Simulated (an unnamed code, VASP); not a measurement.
**Si24H8F: VASP beside the unnamed code**

```xyz
66
Lattice="7.6806 7.6806 0.0000 -7.6806 7.6806 0.0000 0.0000 0.0000 23.4276" Properties=species:S:1:pos:R:3 pbc="T T T"
Si    2.8754    7.6840    9.5926
Si    1.0309   11.4943    9.5998
Si   -6.9101    7.6796   10.0271
Si    1.0284    3.8671    9.5977
Si    3.2636   11.5448   10.2974
Si   -4.4829    7.6812    9.9978
Si    3.2598    3.8216   10.2874
Si    0.6315    7.6809   10.2837
Si    3.7352    9.7243    8.8456
Si    0.0842   13.4768    8.8016
Si    0.0838    1.8824    8.8026
Si    0.0982    5.8719    8.8489
Si   -3.9393    5.7016    8.8479
Si   -3.9387    9.6609    8.8478
Si    3.7336    5.6429    8.8390
Si    0.0981    9.4907    8.8502
Si   -1.9419    1.9288    7.5840
Si   -5.7235    5.7909    7.3265
Si    1.9566    1.8856    7.3276
Si    1.9154    5.7516    7.3200
Si   -1.9222    5.7561    7.6091
Si   -1.9219    9.6057    7.6089
Si    5.7395    5.7523    7.5825
Si    1.9169    9.6063    7.3222
Si    5.7343    7.6811    6.1972
Si    1.9402   11.5389    6.0245
Si   -5.7727    7.6786    5.9866
Si    1.9392    3.8181    6.0248
Si   -1.8963    3.8467    6.1907
Si   -1.9417    7.6806    6.2091
Si   -1.8966   11.5146    6.1901
Si    1.8892    7.6798    6.0119
Si    3.8521    7.6807    4.7469
Si   -0.0126   11.5235    4.7460
Si   -0.0596    0.0002    4.7449
Si   -0.0130    3.8373    4.7459
Si   -3.7903    3.8443    4.7491
Si   -3.8105    7.6805    4.7380
Si    3.8896    3.8361    4.7493
Si   -0.0635    7.6808    4.7480
Si    3.8403    9.6007    3.4089
Si    0.0000   13.4410    3.4089
Si    0.0000    1.9201    3.4089
Si    0.0000    5.7604    3.4089
Si   -3.8403    5.7604    3.4089
Si   -3.8403    9.6007    3.4089
Si    3.8403    5.7604    3.4089
Si    0.0000    9.6007    3.4089
H     5.0174    9.6007    2.5000
H     2.6632    9.6007    2.5000
H     1.1771   13.4410    2.5000
H    -1.1771   13.4410    2.5000
H     1.1771    1.9201    2.5000
H    -1.1771    1.9201    2.5000
H     1.1771    5.7604    2.5000
H    -1.1771    5.7604    2.5000
H    -2.6632    5.7604    2.5000
H    -5.0174    5.7604    2.5000
H    -2.6632    9.6007    2.5000
H    -5.0174    9.6007    2.5000
H     5.0174    5.7604    2.5000
H     2.6632    5.7604    2.5000
H     1.1771    9.6007    2.5000
H    -1.1771    9.6007    2.5000
F    -3.9422    7.6795   11.5365
F    -7.5027    7.6784   11.5451
```

Alike in both runs: task single point; functional LDA; k mesh 1 × 1 × 1; occupations gaussian, width 0.03 eV; no spin polarisation.

|  | VASP | unnamed code |
| --- | --- | --- |
| version | VASP 6.6.1 | unnamed code |
| potentials or method | VASP PAW LDA potentials, release 64 (Si, H, F) | scalar-relativistic, plane waves, PAW |
| plane-wave cutoff (eV) | 520 | 420 |
| valence electrons in the cell | 222 | 222 |

```csv
,VASP,unnamed code,unnamed code less VASP
rms of the force components (eV/Å),0.109,0.127,+0.0181
```

LDA's correlation is that of Perdew and Zunger in VASP and of Perdew and Wang (1992) in the unnamed code. Atom by atom the forces differ by 0.035 eV/Å (rms over components).

The k mesh is coarse, so the values compare programs but aren't converged.

How long it took:

- unnamed code: 11 s of wall time on 1 NVIDIA H100 GPU, with 4 threads of an AMD EPYC 7R13 (Zen 3).

Each run was timed once on a shared host, so it is rough. A time includes anything else that the run computed. The unnamed code was a development build.
